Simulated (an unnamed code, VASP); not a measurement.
One calculation of WS2, two programs

```
W S
1.0
     3.18110    0.00000    0.00000
    -1.59055    2.75491    0.00000
     0.00000    0.00000   16.44222
W S
1 2
Direct
  0.33333 0.66667 0.00000
  0.66667 0.33333 0.90519
  0.66667 0.33333 0.09481
```

Change from the starting cell: strain along c alone, the other axes held, atoms relaxed: -3.0 %.

Alike in both runs: functional r2SCAN; k mesh 12 × 12 × 2; occupations gaussian, width 0.02 eV; no spin polarisation.

The unnamed code relaxed the structure, and its values are those at the end. VASP's run is a single point on that final structure, the one shown.

|  | VASP | unnamed code |
| --- | --- | --- |
| version | VASP 6.6.1 | unnamed code |
| potentials or method | VASP PAW PBE potentials, release 64 (W_sv, S) | scalar-relativistic, plane waves, PAW |
| plane-wave cutoff (eV) | 520 | 500 |
| valence electrons in the cell | 26 | 26 |

|  | VASP | unnamed code | unnamed code less VASP |
| --- | --- | --- | --- |
| gap on the k mesh at the Fermi level (eV) | 1.91 | 1.89 | -0.015 |
| least direct gap on the mesh (eV) | 1.93 | 1.92 | -0.004 |
| rms of the force components (eV/Å) | 0.013 | 0.002 | -0.0106 |

VASP's potentials were made for PBE, not for r2SCAN. The unnamed code's warnings: stress scf threshold loose.

Spin-orbit coupling is off throughout.

Cost of the runs:

- unnamed code: 108 s of wall time on 1 thread of an Intel Xeon at 2.7 GHz, started by `dft run input.yaml --threads 1 --pin off --max-ram 2560MiB --backend cpu --events-out ev --progress --plain --runs-dir out`.

Each time is that of a single run on a shared host, so it is rough. The unnamed code's time covers its whole relaxation, of 4 steps. The unnamed code was a development build.
